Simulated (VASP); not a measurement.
# MnO3 (I4/mmm) in VASP: single point with PBE

Aim: the single point of MnO3 with PBE.

All numbers are computed with VASP 6.6.1; they aren't measurements. Logs are shortened: lines on timing, memory, paths and dates and some standing lists are left out, and cuts for length are marked.

## Step 1: The cell of the first run

The typed cell holds 4 atoms: a = 3.639 Å, b = 3.639 Å, c = 3.639 Å, α = 120.04°, β = 120.04°, γ = 89.92°.

## Step 2: Single point, PBE, collinear spin, ferrimagnetic start

The input, INCAR:

```
ALGO = Normal ; EDIFF = 1E-6
ENCUT = 520 ; GGA = PE
ISIF = 2 ; ISMEAR = 0
ISPIN = 2 ; KPAR = 4
LASPH = True ; LCHARG = False
LMAXMIX = 4 ; LORBIT = 11
LREAL = False ; LWAVE = False
MAGMOM = 4.01 -0.83 -1.16 -1.16 ; NBANDS = 28
NELM = 150 ; PREC = Accurate
SIGMA = 0.1
```

The input, KPOINTS:

```
k-points
0
Gamma
  20 20 20
```

The input, POSCAR:

```
MnO3
1.0
   -1.8183102259      1.8183102259      2.5749255491
    1.8183102259     -1.8183102259      2.5749255491
    1.8183102259      1.8183102259     -2.5749255491
Mn O
1 3
Direct
    0.0000000000      0.0000000000      0.0000000000
    0.5000000000      0.5000000000      0.0000000000
    0.2500000000      0.7500000000      0.5000000000
    0.7500000000      0.2500000000      0.5000000000
```

Potentials or basis: VASP PAW PBE potentials, release 64 (Mn_pv, O).

Run with:

```bash
$ cat potpaw_PBE.64/Mn_pv/POTCAR potpaw_PBE.64/O/POTCAR > POTCAR
$ mpirun -np 4 vasp_std > vasp.out
```

OUTCAR:

```text
EDIFF = 1E-6
   ENCUT = 520
   GGA = PE
   ISIF = 2
   ISMEAR = 0
   ISPIN = 2
   LASPH = True
   LORBIT = 11
   LREAL = False
   NELM = 150
   PREC = Accurate

 ion  position               nearest neighbor table
   1  0.000  0.000  0.000-   4 2.23   3 2.23   3 2.23   4 2.23   3 2.23   4 2.23   4 2.23   3 2.23
                             2 2.57   2 2.57   2 2.57   2 2.57
   2  0.500  0.500  0.000-   1 2.57   1 2.57   1 2.57   1 2.57
   3  0.250  0.750  0.500-   1 2.23   1 2.23   1 2.23   1 2.23
   4  0.750  0.250  0.500-   1 2.23   1 2.23   1 2.23   1 2.23

  LATTYP: Found a body centered tetragonal cell.
 ALAT       =     3.6366204518
 C/A-ratio  =     1.4161090404

  Lattice vectors:

 A1 = (  -1.8183102259,   1.8183102259,   2.5749255491)
 A2 = (   1.8183102259,  -1.8183102259,   2.5749255491)
 A3 = (   1.8183102259,   1.8183102259,  -2.5749255491)

Analysis of symmetry for initial positions (statically):
=====================================================================
 Subroutine PRICEL returns:
 Original cell was already a primitive cell.

 Routine SETGRP: Setting up the symmetry group for a
 body centered tetragonal supercell.

 Subroutine GETGRP returns: Found 16 space group operations
 (whereof 16 operations were pure point group operations)
 out of a pool of 16 trial point group operations.

The static configuration has the point symmetry D_4h.

Analysis of symmetry for dynamics (positions and initial velocities):
=====================================================================
 Subroutine PRICEL returns:
 Original cell was already a primitive cell.

 Routine SETGRP: Setting up the symmetry group for a
 body centered tetragonal supercell.

 Subroutine GETGRP returns: Found 16 space group operations
 (whereof 16 operations were pure point group operations)
 out of a pool of 16 trial point group operations.

The dynamic configuration has the point symmetry D_4h.

Analysis of structural, dynamic, and magnetic symmetry:
=====================================================================
 Subroutine PRICEL returns:
 Original cell was already a primitive cell.

 Routine SETGRP: Setting up the symmetry group for a
 body centered tetragonal supercell.

 Subroutine GETGRP returns: Found 16 space group operations
 (whereof 16 operations were pure point group operations)
 out of a pool of 16 trial point group operations.

The overall configuration has the point symmetry D_4h.

 Subroutine INISYM returns: Found 16 space group operations
 (whereof 16 operations are pure point group operations),
 and found     1 'primitive' translations

----------------------------------------------------------------------------------------

                                     Primitive cell

  volume of cell :      34.0534

  direct lattice vectors                    reciprocal lattice vectors
    -1.818310226  1.818310226  2.574925549     0.000000000  0.274980580  0.194180372
     1.818310226 -1.818310226  2.574925549     0.274980580  0.000000000  0.194180372
     1.818310226  1.818310226 -2.574925549     0.274980580  0.274980580  0.000000000

  length of vectors
     3.639058359  3.639058359  3.639058359     0.336630860  0.336630860  0.388881265

  position of ions in fractional coordinates (direct lattice)
     0.000000000  0.000000000  0.000000000
     0.500000000  0.500000000  0.000000000
     0.250000000  0.750000000  0.500000000
     0.750000000  0.250000000  0.500000000

  ion indices of the primitive-cell ions
   primitive index   ion index
                 1           1
                 2           2
                 3           3
                 4           4

----------------------------------------------------------------------------------------

 KPOINTS: k-points

Automatic generation of k-mesh.
 Grid dimensions read from file:
 generate k-points for:   20   20   20

 Generating k-lattice:

  Cartesian coordinates                     Fractional coordinates (reciprocal lattice)
     0.000000000  0.013749029  0.009709019     0.050000000  0.000000000  0.000000000
     0.013749029  0.000000000  0.009709019     0.000000000  0.050000000  0.000000000
     0.013749029  0.013749029  0.000000000     0.000000000  0.000000000  0.050000000

  Length of vectors
     0.016831543  0.016831543  0.019444063

  Shift w.r.t. Gamma in fractional coordinates (k-lattice)
     0.000000000  0.000000000  0.000000000

 Subroutine IBZKPT returns following result:
 ===========================================

 Found    641 irreducible k-points:

 Following reciprocal coordinates:
            Coordinates               Weight
  0.000000  0.000000  0.000000      1.000000
  0.050000  0.000000  0.000000      8.000000
  0.100000  0.000000 -0.000000      8.000000
  0.150000 -0.000000  0.000000      8.000000
  0.200000  0.000000 -0.000000      8.000000
  0.250000  0.000000 -0.000000      8.000000
[... 16 lines left out ...]
 -0.400000  0.050000  0.000000     16.000000
 -0.350000  0.050000  0.000000     16.000000
 [... further k-points ...]
   k-points           NKPTS =    641   k-points in BZ     NKDIM =    641   number of bands    NBANDS=     28
   number of dos      NEDOS =    301   number of ions     NIONS =      4
   total plane-waves  NPLWV =  21952
   dimension x,y,z NGX =    28 NGY =   28 NGZ =   28
   dimension x,y,z NGXF=    56 NGYF=   56 NGZF=   56
   ions per type =               1   3
   NGX,Y,Z   is equivalent  to a cutoff of  12.79, 12.79, 12.79 a.u.
   NGXF,Y,Z  is equivalent  to a cutoff of  25.58, 25.58, 25.58 a.u.
 SYSTEM =  unknown system
   PREC   = accura    normal or accurate (medium, high low for compatibility)
   ISTART =      0    job   : 0-new  1-cont  2-samecut
   ICHARG =      2    charge: 1-file 2-atom 10-const
   ISPIN  =      2    spin polarized calculation?
   LNONCOLLINEAR =      F non collinear calculations
   LSORBIT =      F    spin-orbit coupling
   LASPH  =      T    aspherical Exc in radial PAW
   ENCUT  =  520.0 eV  38.22 Ry    6.18 a.u.   6.77  6.77  6.77*2*pi/ulx,y,z
   NELM   =    150;   NELMIN=  2; NELMDL= -5     # of ELM steps
   EDIFF  = 0.1E-05   stopping-criterion for ELM
   LREAL  =      F    real-space projection
   EDIFFG = 0.1E-04   stopping-criterion for IOM
   NSW    =      0    number of steps for IOM
   IBRION =     -1    ionic relax: 0-MD 1-quasi-New 2-CG
   NFREE  =      0    steps in history (QN), initial steepest desc. (CG)
   ISIF   =      2    stress and relaxation
   ISYM   =      2    0-nonsym 1-usesym 2-fastsym
   POTIM  = 0.5000    time-step for ionic-motion
   TEBEG  =    0.0;   TEEND  =   0.0 temperature during run
   PSTRESS=    0.0 pullay stress
   NELECT =      31.0000    total number of electrons
   NUPDOWN=      -1.0000    fix difference up-down
   EMIN   =  10.00;   EMAX   =-10.00  energy-range for DOS
   EFERMI =   0.00;   METHOD = LEGACY
   ISMEAR =     0;   SIGMA  =   0.10  broadening in eV -4-tet -1-fermi 0-gaus
   EFERMI_NEDOS =   21; number of points for ismear=-14 and -15
   IALGO  =     38    algorithm
   IMIX   =      4    mixing-type and parameters
     AMIX     =   0.40;   BMIX     =  1.00
     AMIX_MAG =   1.60;   BMIX_MAG =  1.00
  volume/ion in A,a.u.               =       8.51        57.45
  Fermi-wavevector in a.u.,A,eV,Ry     =   1.586628  2.998293 34.251160  2.517389
  Thomas-Fermi vector in A             =   2.685910
   LORBIT       =     11    0 simple, 1 ext, 2 COOP (PROOUT), +10 PAW based schemes
   GGA     = PE    functional components
   LHFCALC =     F    Hartree Fock is set to
   AEXX    =    0.0000 exact exchange contribution
   IVDW    =     0    specifies the selected vdW correction
   LEPSILON=     F    determine dielectric tensor
   LRPA    =     F    only Hartree local field effects (RPA)
 spin polarized calculation
 Gauss-broadening in eV      SIGMA  =   0.10
  energy-cutoff  :      520.00
  volume of cell :       34.05
 maximum number of plane-waves:       941
   NGX = 13   NGY = 13   NGZ = 13

 number of electron      30.9999991 magnetization      -0.0418918

 number of electron      30.9999992 magnetization       0.9999384

 Free energy of the ion-electron system (eV)
  ---------------------------------------------------
  ext. energy  EPLUGINS =         0.00000000
  ---------------------------------------------------
  free energy    TOTEN  =       -23.38551104 eV

  energy without entropy =      -23.37553847  energy(sigma->0) =      -23.38052475

 E-fermi :   5.6578     XC(G=0): -12.6206

 val. band max:        5.6575609755   @ k =  -0.3000  -0.4000   0.1500
 cond. band min:       5.6579320380   @ k =   0.3000   0.1000   0.0500
 fundamental gap:      0.0003710625
 Fermi energy:         5.6577955104

 spin component 1

 k-point     1 :       0.0000    0.0000    0.0000
  band No.  band energies     occupation
      1     -44.9083      1.00000
      2     -44.9078      1.00000
      3     -44.9078      1.00000
      4     -14.3232      1.00000
      5     -10.0940      1.00000
      6      -8.4168      1.00000
[... 709 lines left out ...]
     26      25.9344      0.00000
     27      27.6827      0.00000

 [... further k-points ...]

 spin component 2

 k-point     1 :       0.0000    0.0000    0.0000
  band No.  band energies     occupation
      1     -40.9371      1.00000
      2     -40.9367      1.00000
      3     -40.9367      1.00000
      4     -15.5759      1.00000
      5     -11.3008      1.00000
      6     -10.5077      1.00000
[... 709 lines left out ...]
     26      26.1063      0.00000
     27      27.5300      0.00000

 [... further k-points ...]

 [bands above 27 left out]

------------------------ aborting loop because EDIFF is reached ----------------------------------------

  FORCE on cell =-STRESS in cart. coord.  units (eV):
  Direction    XX          YY          ZZ          XY          YZ          ZX
  --------------------------------------------------------------------------------------
  -------------------------------------------------------------------------------------
  Total        0.0634574      0.0634574      0.0516495      0.0000000     -0.0000000      0.0000000
  in kB        2.9856061      2.9856061      2.4300562      0.0000000     -0.0000000      0.0000000
  external PRESSURE =       2.8004228 kB  Pullay stress =       0.0000000 kB

 VOLUME and BASIS-vectors are now :
 -----------------------------------------------------------------------------
  energy-cutoff  :      520.00
  volume of cell :       34.05
      direct lattice vectors                 reciprocal lattice vectors
    -1.818310226  1.818310226  2.574925549     0.000000000  0.274980580  0.194180372
     1.818310226 -1.818310226  2.574925549     0.274980580  0.000000000  0.194180372
     1.818310226  1.818310226 -2.574925549     0.274980580  0.274980580  0.000000000

 POSITION                                       TOTAL-FORCE (eV/Angst)
 -----------------------------------------------------------------------------------
      0.00000      0.00000      0.00000        -0.000000      0.000000      0.000000
      0.00000      0.00000      2.57493        -0.000000      0.000000      0.000000
      1.81831     -0.00000      1.28746         0.000000     -0.000000     -0.000000
     -0.00000      1.81831      1.28746        -0.000000     -0.000000     -0.000000
 -----------------------------------------------------------------------------------
    total drift:                                0.000000     -0.000000      0.000000

  FREE ENERGIE OF THE ION-ELECTRON SYSTEM (eV)
  ---------------------------------------------------
  free  energy   TOTEN  =       -23.3855110353 eV

  energy  without entropy=      -23.3755384692  energy(sigma->0) =      -23.38052475

 total charge

# of ion       s       p       d       tot
------------------------------------------
    1        0.210   6.200   4.749  11.158
    2        1.647   3.075   0.000   4.722
    3        1.615   3.221   0.000   4.836
    4        1.615   3.221   0.000   4.836
--------------------------------------------------
tot          5.086  15.717   4.749  25.551

 magnetization (x)

# of ion       s       p       d       tot
------------------------------------------
    1        0.028   0.029   3.550   3.607
    2       -0.009  -1.189   0.000  -1.198
    3       -0.001  -0.601   0.000  -0.602
    4       -0.001  -0.601   0.000  -0.602
--------------------------------------------------
tot          0.018  -2.363   3.550   1.205
```

It took 6.8 min on 4 MPI ranks of Intel Xeon 6975P-C (Granite Rapids), shared host; peak memory 0.86 GiB.

What came out:

```
Free energy                                           : -23.3855 eV
Pressure                                              : 0.3 GPa
Band gap on the k mesh                                : zero (filled and empty bands overlap)
Net moment                                            : 1.00 μB per cell
Site moments                                          : Mn +3.61; O -1.20, -0.60 (each value once) μB
Valence electrons inside the program's atomic spheres : Mn 11.16; O 4.72, 4.84 (each value once)
```

Levels at points of the mesh, in eV from the Fermi level:
Spin up:
| k point | band 13 | band 14 | band 15 | band 16 | band 17 | band 18 | band 19 | band 20 |
| --- | --- | --- | --- | --- | --- | --- | --- | --- |
| (0.00, 0.00, 0.00) | -2.57 | -2.57 | 0.28 | 0.28 | 0.28 | 0.53 | 0.53 | 0.54 |
| (0.50, 0.00, 0.00) | -2.53 | -1.86 | -1.73 | -0.62 | -0.62 | 1.19 | 1.91 | 1.91 |
| (0.50, 0.50, 0.00) | -2.14 | -1.79 | -0.87 | -0.08 | 0.75 | 0.76 | 1.33 | 1.33 |
| (0.50, 0.50, 0.50) | -2.15 | -1.80 | -0.86 | -0.09 | 0.76 | 0.76 | 1.32 | 1.32 |
Spin down:
| k point | band 12 | band 13 | band 14 | band 15 | band 16 | band 17 | band 18 | band 19 |
| --- | --- | --- | --- | --- | --- | --- | --- | --- |
| (0.00, 0.00, 0.00) | -4.30 | -1.12 | -1.12 | -1.12 | 1.13 | 1.13 | 2.83 | 2.83 |
| (0.50, 0.00, 0.00) | -2.82 | -1.68 | -1.67 | -1.00 | 1.58 | 1.98 | 1.98 | 2.73 |
| (0.50, 0.50, 0.00) | -2.39 | -1.29 | -0.75 | -0.74 | 1.46 | 1.49 | 1.64 | 2.19 |
| (0.50, 0.50, 0.50) | -2.40 | -1.30 | -0.75 | -0.75 | 1.46 | 1.49 | 1.64 | 2.19 |

Caveat: a cell with one magnetic atom can't hold antiferromagnetic order, which such compounds often take; semilocal functionals often make such compounds metallic where correlation or magnetic order opens a gap, which also shifts bond lengths. With open d or f shells a metallic result of PBE can be an artefact of self-interaction; +U or a hybrid may open a gap.
